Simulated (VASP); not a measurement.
A run of VASP 6.6.1 is set up as follows.

INCAR

```
SYSTEM = NaI
ALGO     = Normal         ! electronic algorithm
EDIFF    = 1E-6           ! SCF threshold, eV
ENCUT    = 520            ! plane-wave cutoff, eV
GGA      = PE             ! functional
ISIF     = 2              ! what is computed and relaxed
ISMEAR   = -1             ! smearing method
LASPH    = .TRUE.         ! aspherical terms in the spheres
LCHARG   = .FALSE.        ! write CHGCAR
LREAL    = .FALSE.        ! projectors in reciprocal space
LWAVE    = .FALSE.        ! write WAVECAR
NBANDS   = 14             ! bands
NELM     = 100            ! most SCF steps
PREC     = Accurate       ! precision mode
SIGMA    = 0.1            ! smearing width, eV
```

The input KPOINTS:

```
k-points
0
G
  8 8 8
  0 0 0
```

File POSCAR:

```
NaI
1.0
    0.0000000000      3.2650000000      3.2650000000
    3.2650000000      0.0000000000      3.2650000000
    3.2650000000      3.2650000000      0.0000000000
Na I
1 1
Direct
   -0.0030627871      0.0030627871      0.0030627871
    0.5000000000      0.5000000000      0.5000000000
```

Potentials or basis: VASP PAW PBE potentials, release 64 (Na_pv, I).

The run is started by

```bash
$ cat potpaw_PBE.64/Na_pv/POTCAR potpaw_PBE.64/I/POTCAR > POTCAR
$ mpirun -np 1 vasp_std > vasp.out
```

(1) Estimate the band gap on the k mesh.

(2) Estimate the pressure.

(3) Estimate the largest force.

## Answers

(1) 3.57 eV.

(2) 0.0 GPa.

(3) 0.015 eV/Å.

Caveat: spin-orbit coupling is left out, which moves the levels of the heavy elements.

Timing: the PBE single point behind this (2 atoms in its input) needed 21 s of wall time on one MPI rank of Intel Xeon 6975P-C (Granite Rapids). The host was shared, so the time is rough.
